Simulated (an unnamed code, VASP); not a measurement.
# C: VASP beside the unnamed code

```xyz
2
Lattice="1.2280 0.7090 3.2801 -1.2280 0.7090 3.2801 0.0000 -1.4180 3.2801" Properties=species:S:1:pos:R:3 pbc="T T T"
C     0.0000    0.0000    1.6138
C     0.0000    0.0000    8.2264
```

Change from the starting cell: zz strain of -2 %.

Alike in both runs: task single point; functional PBEsol; k mesh 17 × 17 × 17; occupations fermi-dirac, width 0.03 eV; no spin polarisation.

```csv
,VASP,unnamed code
version,VASP 6.6.1,unnamed code
potentials or method,"VASP PAW PBE potentials, release 64 (C), cutoff 520 eV","all-electron LAPW, scalar-relativistic"
```

The unnamed code gave:

| Item | Value |
| --- | --- |
| pressure (GPa) | 1.3 |
| traceless stress, the component that is largest in VASP (GPa) | 0.29 |
| rms of the force components (eV/Å) | 0.490 |

Q: Which values does VASP return?

A: Pressure (GPa): 2.1; traceless stress, the component that is largest in VASP (GPa): -0.54; rms of the force components (eV/Å): 0.487.

VASP's potentials were made for PBE, not for PBEsol. Atom by atom the forces differ by 0.003 eV/Å (rms over components). The unnamed code ran all-electron here, and VASP with PAW potentials.

Run times:

|  | VASP | unnamed code |
| --- | --- | --- |
| wall time | not given | 25 s |
| run on | 1 core | 1 thread |
| processor | AMD EPYC 7R13 (Zen 3) | Intel Xeon 6975P-C (Granite Rapids) |
| launch command | `mpirun -np 1 vasp_std > vasp.out` | `dft run input.yaml --threads 1 --pin off --max-ram 3072MiB --backend cpu --events-out ev --progress --plain --runs-dir out` |

Each run was timed once on a host shared with other jobs, which can slow it. A time includes anything else that the run computed. The unnamed code was a development build.
